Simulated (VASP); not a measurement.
## Zn2SeS: single point with PBEsol

Crystal: Zn2SeS.

```
Zn S Se
1.0
     2.67813   -2.67813    0.00000
     0.00000    0.00000    5.35627
    -5.59873   -5.59873    0.00000
Zn S Se
4 2 2
Direct
  0.99359 0.99025 0.02131
  0.02448 0.99137 0.52335
  0.50494 0.47996 0.76033
  0.49854 0.48206 0.26437
  0.02169 0.25930 0.76441
  0.49047 0.75682 0.51707
  0.02639 0.23858 0.25626
  0.50231 0.75165 0.99684
```

```json
{
  "Program": "VASP 6.6.1",
  "Task": "single point",
  "Functional": "PBEsol",
  "Potentials or basis": "VASP PAW PBE potentials, release 64 (Zn, S, Se)",
  "Cutoff": "400 eV",
  "k mesh": "4 × 3 × 2",
  "Occupations": "fermi-dirac, width 0.05 eV",
  "Spin": "no spin polarisation",
  "Dipole correction": "no",
  "Charge": "1",
  "Further INCAR settings": "ALGO = Normal; EDIFF = 1e-06; NBANDS = 46; NELECT = 71.0"
}
```

- Largest force: 2.085 eV/Å

Forces on the atoms (eV/Å):
```
Zn   0.998  0.570  0.739
Zn  -0.912  0.545  0.457
Zn   0.914  0.047  0.496
Zn   0.618 -0.952  1.749
S   -0.525  0.630 -1.030
S    1.093 -0.675 -1.020
Se  -1.579  0.186 -0.449
Se  -0.607 -0.353 -0.941
```

Levels at points of the mesh, in eV from the Fermi level:
| k point | band 32 | band 33 | band 34 | band 35 | band 36 | band 37 | band 38 | band 39 | band 40 | band 41 |
| --- | --- | --- | --- | --- | --- | --- | --- | --- | --- | --- |
| (0.00, 0.00, 0.00) | -0.54 | -0.45 | 0.47 | 0.51 | 0.60 | 2.49 | 3.57 | 4.22 | 5.18 | 5.26 |
| (0.50, 0.00, 0.00) | -1.75 | -1.72 | -1.70 | -0.64 | -0.35 | 3.57 | 3.81 | 4.26 | 4.52 | 4.97 |
| (0.00, 0.00, 0.50) | -1.27 | -0.51 | -0.24 | 0.10 | 0.40 | 4.15 | 4.32 | 4.39 | 4.45 | 5.67 |
| (0.50, 0.00, 0.50) | -1.81 | -1.58 | -1.40 | -1.33 | -1.16 | 4.57 | 4.70 | 4.85 | 5.03 | 5.13 |

It took 94 s on 1 thread of Intel Xeon 8481C (shared host), peak memory 0.25 GiB.

Caveat: the k points lie up to 0.41 Å⁻¹ apart, too coarse for converged energies and pressures of a metal; the cell carries a net charge on a neutralising background, which shifts energy and pressure; the cell is charged against a uniform background, so pressure and absolute levels hang on convention; the PAW data sets were made with another functional, which shifts forces and pressure a little; an odd number of electrons without spin polarisation forces a metal; a magnetic or distorted state may lie lower.
